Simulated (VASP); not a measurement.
Write the native input for VASP 6.6.1 that does the following.

- Task: electric field gradients
- Functional: PBE
- Potentials or basis: VASP PAW PBE potentials, release 64 (Y_sv, N)
- Cutoff: 520 eV
- k mesh: 9 × 9 × 9
- Occupations: fermi-dirac, width 0.03 eV
- Spin: no spin polarisation
- Dipole correction: no
- Further INCAR settings: ALGO = Normal; EDIFF = 1e-08; NBANDS = 15

The structure of YN lies in POSCAR:

```
YN
1.0
    0.0000000000      2.4466013884      2.4466013884
    2.4466013884      0.0000000000      2.4466013884
    2.4466013884      2.4466013884      0.0000000000
Y N
1 1
Direct
    0.0000000000      0.0000000000      0.0000000000
    0.5000000000      0.5000000000      0.5000000000
```

These files were run (other wordings do the same):

INCAR

```
SYSTEM = YN
PREC = Accurate
ENCUT = 520
EDIFF = 1E-8
ISMEAR = -1
SIGMA = 0.03
LREAL = .False.
LASPH = .True.
NELM = 120
ALGO = Normal
ISIF = 2
LWAVE = .False.
LCHARG = .False.
GGA = PE
LEFG = .True.
NBANDS = 15
GGA_COMPAT = .False.
```

KPOINTS

```
Automatic mesh
0
Gamma
  9 9 9
  0 0 0
```

Potentials or basis: VASP PAW PBE potentials, release 64 (Y_sv, N).

The run is started by

```bash
$ cat potpaw_PBE.64/Y_sv/POTCAR potpaw_PBE.64/N/POTCAR > POTCAR
$ mpirun -np 1 vasp_std > vasp.out
```

It gave:

```json
{
  "Pressure": "1.1 GPa",
  "Band gap on the k mesh": "0.25 eV (least direct gap 0.66 eV)",
  "Largest electric field gradient by atom": "under 0.05 V/Å² on every atom"
}
```

Caveat: semilocal functionals underestimate gaps, and a narrow one can read as zero; an odd mesh through Γ misses points on the zone boundary, where band edges can lie.

Run time: 21 s on 1 thread of AMD EPYC 7R13 Processor (Zen 3), with other jobs on the host, peak memory 0.15 GiB.
